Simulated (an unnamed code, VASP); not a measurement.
Two plane-wave programs on CoSn

```
Co Sn
1.0
     3.62552    0.00000    0.00000
     0.00000    3.62552    0.00000
     0.00000    0.00000    3.62552
Co Sn
1 1
Cartesian
  0.0000 0.0000 0.0000
  1.8128 1.8128 1.8128
```

Alike in both runs: task relaxation of cell and atoms; functional PBE; k mesh 6 × 6 × 6; occupations gaussian, width 0.1 eV; collinear spin.

|  | VASP | unnamed code |
| --- | --- | --- |
| version | VASP 6.6.1 | unnamed code |
| potentials or method | VASP PAW PBE potentials, release 64 (Co, Sn_d), cutoff 600 eV | scalar-relativistic, plane waves, PAW |
| valence electrons in the cell | 23 | 31 |

```tsv
	VASP	unnamed code	unnamed code less VASP
gap on the k mesh at the Fermi level, each at its own relaxed structure (eV)	none	none	-
net moment per atom (μB)	0.31	0.31	+0.001
size of the moment on the site where the two differ most (μB)	0.66	0.67	+0.011
relaxed volume (Å³/atom)	15.64	15.63	-0.011
relaxed length of the cell vector where the two differ most in proportion (Å)	3.151	3.150	-0.0007
```

Site moments also hang on the region over which each program counts them. A gap of «none» marks a metal or a gap that the smearing closes. VASP's potentials hold 23 valence electrons a cell and the unnamed code's 31, so a difference there can come from the potentials and not from the codes.

Noted on VASP's run: the volume moved by over 15 %.

Cost of the runs:

|  | VASP | unnamed code |
| --- | --- | --- |
| wall time | not given | 56 s |
| run on | 1 core | 1 thread |
| processor | Intel Xeon 6975P-C (Granite Rapids) | Intel Xeon at 2.5 GHz (Skylake/Cascade Lake) |
| launch command | `mpirun -np 1 vasp_std > vasp.out` | `dft run input.yaml --threads 1 --pin off --max-ram 2560MiB --backend cpu --events-out ev --progress --plain --runs-dir out` |

Each run was timed once on a shared host, so it is rough. The unnamed code's time covers its whole relaxation, of 7 steps. The unnamed code was a development build. These times show the scale of the cost.
